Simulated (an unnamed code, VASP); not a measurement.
**One calculation of Li2O, two programs**

```
O Li
1.0
     0.00000    2.32685    2.32685
     2.32685    0.00000    2.32685
     2.32685    2.32685    0.00000
O Li
1 2
Direct
  0.00000 0.00000 0.00000
  0.25000 0.25000 0.25000
  0.75000 0.75000 0.75000
```

Alike in both runs: task relaxation of cell and atoms; functional PBE; dispersion D3(BJ); k mesh 10 × 10 × 10; occupations fermi-dirac, width 0.05 eV; no spin polarisation.

|  | VASP | unnamed code |
| --- | --- | --- |
| version | VASP 6.6.1 | unnamed code |
| potentials or method | VASP PAW PBE potentials, release 64 (O, Li_sv) | unnamed-code PAW |
| plane-wave cutoff (eV) | 750 | 420 |
| valence electrons in the cell | 12 | 12 |

|  | VASP | unnamed code | unnamed code less VASP |
| --- | --- | --- | --- |
| relaxed volume (Å³/atom) | 7.73 | 7.72 | -0.008 |
| relaxed cell length with the largest relative difference (Å) | 3.201 | 3.199 | -0.0012 |

Noted on the unnamed code's run: the plane-wave basis is chosen anew once the cell has moved, so the energies of steps on either side of that aren't comparable.

Cost of the runs:

- unnamed code: 1.7 s of wall time on 2 threads of an Intel Xeon 6975P-C (Granite Rapids), started by `dft run input.yaml --threads 2 --pin off --max-ram 5632MiB --backend cpu --events-out ev --progress --plain --runs-dir out`.

Each time is that of a single run on a shared host, so it is rough. The unnamed code's time covers its whole relaxation, of 7 steps. The unnamed code was a development build.
